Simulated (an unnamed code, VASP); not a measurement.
## One calculation of Ti, two programs

```xyz
4
Lattice="4.6825 0.0000 0.0000 -2.3413 4.0552 0.0000 0.0000 0.0000 4.7473" Properties=species:S:1:pos:R:3 pbc="T T T"
Ti    2.3413    1.3517    0.0000
Ti    0.0000    2.7035    2.3737
Ti    2.3413    1.3517    2.3736
Ti    0.0000    2.7035    4.7473
```

Alike in both runs: functional PBEsol; k mesh 12 × 12 × 10; occupations gaussian, width 0.1 eV; no spin polarisation.

The unnamed code relaxed the structure, and its values are those at the end. VASP's run is a single point on that final structure, the one shown.

|  | VASP | unnamed code |
| --- | --- | --- |
| version | VASP 6.6.1 | unnamed code |
| potentials or method | VASP PAW PBE potentials, release 64 (Ti_sv) | scalar-relativistic, plane waves, PAW |
| plane-wave cutoff (eV) | 520 | 420 |
| valence electrons in the cell | 48 | 48 |

The unnamed code gave:

- gap on the k mesh at the Fermi level (eV): none
- pressure (GPa): 0.0

Problem. What did VASP give for the same quantities?

Solution. gap on the k mesh at the Fermi level (eV): none; pressure (GPa): -0.2.

VASP's potentials were made for PBE, not for PBEsol. A gap of «none» marks a metal or a gap that the smearing closes. With one functional, cell and mesh, what is left measures potentials, basis and numerics.

Time and hardware:

|  | unnamed code | VASP |
| --- | --- | --- |
| wall time | 57 s | not given |
| run on | 1 thread | 1 core |
| processor | Intel Xeon Platinum 8175M (Skylake/Cascade Lake) | Intel Xeon 6975P-C (Granite Rapids) |
| launch command | `dft run input.yaml --threads 1 --pin off --max-ram 2560MiB --backend cpu --events-out ev --progress --plain --runs-dir out` | `mpirun -np 1 vasp_std > vasp.out` |

Each run was timed once on a host shared with other jobs, which can slow it. The unnamed code's time covers its whole relaxation, of 3 steps. The unnamed code was a development build.
